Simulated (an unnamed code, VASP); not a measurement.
## CuO, level by level in two programs

```
Cu O
1.0
     2.36018   -1.72475    0.00000
     2.36018    1.72475    0.00000
    -0.86625    0.00000    5.09295
Cu O
2 2
Direct
  0.00320 0.49680 0.00000
  0.49680 0.00320 0.50000
  0.57140 0.40560 0.25370
  0.40560 0.57140 0.75370
```

Single points on this cell with VASP 6.6.1 and the unnamed code. Each row is one pair of runs. Alike in all rows: spin: off; k mesh: 10 × 10 × 5; smearing: fermi-dirac, width 0.05 eV.

```tsv
level	VASP's potentials, cutoff	unnamed code's potentials, cutoff	gap on the k mesh at the Fermi level (eV), VASP	gap on the k mesh at the Fermi level (eV), the unnamed code	pressure (GPa), VASP	pressure (GPa), the unnamed code	rms of the force components (eV/Å), VASP	rms of the force components (eV/Å), the unnamed code
RPBE	VASP PAW PBE potentials, release 64 (Cu_sv_GW, O_h), 1340 eV	unnamed-code PAW, 420 eV	?	none	?	7.6	?	0.415
LDA	VASP PAW LDA potentials, release 64 (Cu_sv_GW, O), 820 eV	unnamed-code PAW, 420 eV	none	none	-12.9	-12.6	0.413	0.408
r2SCAN	VASP PAW PBE potentials, release 64 (Cu, O), 520 eV	unnamed-code PAW, 500 eV	none	none	-3.8	-4.7	0.413	0.404
```

Q: Fill in what VASP gave in row 1.

A: gap on the k mesh at the Fermi level (eV): none; pressure (GPa): 7.3; rms of the force components (eV/Å): 0.415.

VASP's potentials hold 34 valence electrons a cell and the unnamed code's 50 in some rows, so a difference there can come from the potentials and not from the codes.

A gap of «none» marks a metal or a gap that the smearing closes.

Wall times: RPBE single point in the unnamed code, 8.5 s on 2 threads. Between them, the runs used 1 to 2 threads of various AMD EPYC, Arm Neoverse and Intel Xeon processors. The hosts were shared with other jobs. The unnamed code was a development build.
